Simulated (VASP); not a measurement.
Runs of VASP 6.6.1 on Cu2O. The structure is that of space group Pn-3m (No. 224), or close to it. The cells are those of the table. 

| cell | gap on the mesh (eV) | pressure (GPa) |
| --- | --- | --- |
| a = 4.255 Å, 6 atoms | (a) | 4.5 |
| a = 4.298 Å, 6 atoms | 0.48 | 0.6 |
| a = 4.165 Å, 6 atoms | 0.70 | 14.2 |
| a = 4.210 Å, 6 atoms | (b) | (c) |

Alike in all rows: task single point; level PBE; potentials or basis VASP PAW PBE potentials, release 64 (Cu, O); no spin polarisation; k mesh 12 × 12 × 12; cutoff (eV) 600; smearing gaussian 0.02 eV.

Question: Estimate the missing entries.

Answer: (a) 0.55; (b) 0.62; (c) 9.0.

Caveats: semilocal functionals underestimate gaps, and a narrow one can read as zero; the cell stands under pressure (at least some runs).

A k mesh can miss the band edges.

Timing: 4 timed runs behind this (PBE single point; inputs of 6 atoms) took 5 to 6.8 min of wall time each, on one MPI rank of virtual AMD Turin. Launch command: `mpirun -np 1 vasp_std > vasp.out`. The hosts were shared with other jobs, which can slow a run.
